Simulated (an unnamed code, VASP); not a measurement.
# One calculation of Na, two programs

INCAR

```
SYSTEM = Na
PREC = Accurate
ENCUT = 520
EDIFF = 1E-6
ISMEAR = -1
SIGMA = 0.05
LREAL = .FALSE.
LASPH = .TRUE.
NELM = 100
ALGO = Normal
ISIF = 2
LWAVE = .FALSE.
LCHARG = .FALSE.
GGA = PE
NBANDS = 10
```

KPOINTS

```
Automatic mesh
0
G
  12 12 12
  0 0 0
```

Contents of POSCAR:

```
Na
1.0
   -2.0963250000      2.1175000000      2.1175000000
    2.1175000000     -2.0963250000      2.1175000000
    2.1175000000      2.1175000000     -2.0963250000
Na
1
Direct
    0.0000000000      0.0000000000      0.0000000000
```

Input for the unnamed code:

```yaml
crystal:
  lattice:
    - [-2.096325, 2.1175, 2.1175]
    - [2.1175, -2.096325, 2.1175]
    - [2.1175, 2.1175, -2.096325]
  atoms:
    - { symbol: Na, position: [0.0, 0.0, 0.0] }
kpoints:
  mp_grid: { grid: [12, 12, 12] }
  band_path:
    path:
      - [0.0, 0.0, 0.0]
      - [0.0, 0.0, 0.5]
      - [-0.5, 0.5, 0.5]
      - [-0.7474684983, 0.2525315017, 0.2525315017]
      - [0.2525315017, 0.2525315017, 0.2525315017]
      - [0.0, 0.0, 0.0]
      - [-0.5, 0.0, 0.5]
    npoints: 5
scf:
  occupations: { method: fermi_dirac, width: 0.05 }
hamiltonian:
  xc: pbe
  pseudopotentials: { kind: all_electron, lapw: { basis_error: 0.00025 } }
output:
  forces: true
  stress: true
  eigenvalues: true
```

Change from the starting cell: equal xy, yz and zx shear strains of +1 %.

Alike in both runs: task single point; functional PBE; k mesh 12 × 12 × 12; occupations fermi-dirac, width 0.05 eV; no spin polarisation.

|  | VASP | unnamed code |
| --- | --- | --- |
| version | VASP 6.6.1 | unnamed code |
| potentials or method | VASP PAW PBE potentials, release 64 (Na_pv), cutoff 520 eV | all-electron LAPW, scalar-relativistic |

```tsv
	VASP	unnamed code	unnamed code less VASP
pressure (GPa)	-0.2	-0.2	+0.03
```

The unnamed code ran all-electron here, and VASP with PAW potentials.

How long it took:

|  | unnamed code | VASP |
| --- | --- | --- |
| wall time | 5.4 s | not given |
| run on | 1 thread | 1 core |
| processor | AMD EPYC 7B13 (Zen 3) | Intel Xeon Platinum 8488C (Sapphire Rapids) |
| launch command | `dft run input.yaml --threads 1 --pin off --max-ram 3072MiB --backend cpu --events-out ev --progress --plain --runs-dir out` | `mpirun -np 1 vasp_std > vasp.out` |

Each run was timed once on a host shared with other jobs, which can slow it. A run may also have computed things that aren't shown. The unnamed code was a development build.
